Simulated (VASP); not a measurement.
Input of a VASP 6.6.1 run:

The input INCAR:

```
SYSTEM = SiW8C8Cl4
PREC = Accurate
ENCUT = 1000
EDIFF = 1E-6
ISMEAR = -1
SIGMA = 0.1
LREAL = Auto
LASPH = .True.
NELM = 120
ALGO = Normal
ISIF = 2
LWAVE = .False.
LCHARG = .False.
GGA = PE
NBANDS = 104
GGA_COMPAT = .False.
NELMDL = -8
```

The input KPOINTS:

```
regular mesh
0
Gamma
  2 2 1
  0 0 0
```

POSCAR

```
SiW8C8Cl4
1.0
    5.7800000000      0.0000000000      0.0000000000
   -2.8900000000      5.0056270000      0.0000000000
    0.0000000000      0.0000000000     17.2318000000
W C Si Cl
8 8 1 4
Direct
    0.0000000000      0.0000000000      0.0580322000
    0.0000077072      0.0000638754      0.2257538890
    0.0000000000      0.5000000000      0.0580322000
   -0.0000247448      0.5000399417      0.2257520668
    0.5000000000      0.0000000000      0.0580322000
    0.4999869724      0.0000297373      0.2257559925
    0.5000000000      0.5000000000      0.0580322000
    0.4999875547      0.5000360656      0.2257388106
    0.3333284028      0.1666821820      0.1341298025
    0.3335131438      0.1666562381      0.2909271162
    0.3333282313      0.6666651724      0.1341269837
    0.3331741767      0.6665270509      0.2909217144
    0.8333271379      0.1666775790      0.1341262008
    0.8333428185      0.1667195776      0.2909192849
    0.8333178423      0.6666726765      0.1341367485
    0.8333841257      0.6669056685      0.2909292229
    0.5092086283      0.4781037590      0.5534421842
    0.1811687176      0.4756905286      0.5117370500
    0.5102334758      0.1476151247      0.5156454590
    0.8379191268      0.8048477869      0.5125460672
    0.5075557290      0.4837818853      0.6722068303
```

Potentials or basis: VASP PAW PBE potentials, release 64 (W_sv, C_h, Si, Cl).

The run is started by

```sh
$ cat potpaw_PBE.64/W_sv/POTCAR potpaw_PBE.64/C_h/POTCAR potpaw_PBE.64/Si/POTCAR potpaw_PBE.64/Cl/POTCAR > POTCAR
$ mpirun -np 1 vasp_std > vasp.out
```

Question: What does it give for the largest force?

Answer: 0.067 eV/Å.

Question: What does it give for the band gap on the k mesh?

Answer: Zero (bands 88 and 89 overlap by 0.28 eV).

Forces in eV/Å, atoms in the order of the input:
```
W    0.000  0.001 -0.043
W    0.004  0.004 -0.035
W   -0.002  0.001 -0.044
W   -0.004 -0.001 -0.035
W    0.000  0.000 -0.044
W    0.006 -0.007 -0.038
W    0.000  0.001 -0.044
W    0.003 -0.001 -0.024
C    0.001  0.000  0.012
C   -0.013  0.004  0.064
C   -0.001  0.000  0.012
C    0.006  0.010  0.064
C    0.000  0.000  0.012
C    0.000 -0.001  0.067
C    0.000  0.001  0.010
C    0.003 -0.012  0.062
Si  -0.001 -0.004  0.005
Cl   0.035  0.005  0.013
Cl  -0.016  0.029  0.026
Cl  -0.016 -0.038  0.025
Cl  -0.006  0.006 -0.063
```

Caveat: the k points lie up to 0.63 Å⁻¹ apart; there is no dipole correction, which matters where the two faces differ; spin-orbit coupling is left out, which moves the levels of the heavy elements.

Time and hardware: the PBE single point behind this (21 atoms in its input) took 20 min (wall time) on one MPI rank of AMD EPYC 9R45 (Zen 5). The host was shared with other jobs, which can slow a run.
